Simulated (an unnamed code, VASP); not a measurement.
One calculation of GaN, two programs

File INCAR:

```
PREC = Accurate ; ENCUT = 1330
EDIFF = 1E-6 ; ISMEAR = 0
SIGMA = 0.05 ; LREAL = F
LASPH = T ; NELM = 120
ALGO = Normal ; ISIF = 2
LWAVE = F ; LCHARG = F
NBANDS = 26 ; GGA_COMPAT = F
```

Contents of KPOINTS:

```
regular mesh
0
Gamma
  12 12 4
```

The input POSCAR:

```
GaN
1.0
    3.1518084874      0.0000000000      0.0000000000
   -1.5759042437      2.7295462179      0.0000000000
    0.0000000000      0.0000000000      5.1384146357
Ga N
2 2
Direct
    0.3333333333      0.6666666667      0.9992966109
    0.6666666667      0.3333333333      0.4992966109
    0.3333333333      0.6666666667      0.3757033891
    0.6666666667      0.3333333333      0.8757033891
```

Input for the unnamed code:

```yaml
crystal:
  lattice:
    - [3.1518084855, 0.0, 0.0]
    - [-1.5759042428, 2.7295462163, 0.0]
    - [0.0, 0.0, 5.1384146361]
  atoms:
    - { symbol: Ga, position: [0.3333333333, 0.6666666667, 0.999296611] }
    - { symbol: Ga, position: [0.6666666667, 0.3333333333, 0.499296611] }
    - { symbol: "N", position: [0.3333333333, 0.6666666667, 0.375703389] }
    - { symbol: "N", position: [0.6666666667, 0.3333333333, 0.875703389] }
basis:
  ecutwfc: 420
kpoints:
  mp_grid: { grid: [12, 12, 4] }
hamiltonian:
  xc: lda
scf:
  occupations: { method: gaussian, width: 0.05 }
output:
  forces: true
  stress: true
  eigenvalues: true
  write_density: true
  write_potential: true
  elf: true
  volumetric_format: npy
```

Alike in both runs: task single point; functional LDA; k mesh 12 × 12 × 4; occupations gaussian, width 0.05 eV; no spin polarisation.

|  | VASP | unnamed code |
| --- | --- | --- |
| version | VASP 6.6.1 | unnamed code |
| potentials or method | VASP PAW LDA potentials, release 64 (Ga_d, N_h) | scalar-relativistic, plane waves, PAW |
| plane-wave cutoff (eV) | 1330 | 420 |
| valence electrons in the cell | 36 | 36 |

The unnamed code gave:

- gap on the k mesh at the Fermi level (eV): 2.13
- least direct gap on the mesh (eV): 2.13
- pressure (GPa): 0.0

**Question.** Which values does VASP return?

**Answer.** gap on the k mesh at the Fermi level (eV): 2.15; least direct gap on the mesh (eV): 2.15; pressure (GPa): 1.2.

LDA's correlation is that of Perdew and Zunger in VASP and of Perdew and Wang (1992) in the unnamed code.

Cost of the runs:

|  | unnamed code | VASP |
| --- | --- | --- |
| wall time | 4.2 s | not given |
| run on | 2 threads | 1 core |
| processor | Arm Neoverse V1 | Intel Xeon Platinum 8124M (Skylake/Cascade Lake) |
| launch command | `dft run input.yaml --threads 2 --pin off --max-ram 5120MiB --backend cpu --events-out ev --progress --plain --runs-dir out` | `mpirun -np 1 vasp_std > vasp.out` |

Each run was timed once on a shared host, so it is rough. A time includes anything else that the run computed. The unnamed code was a development build. These times show the scale of the cost.
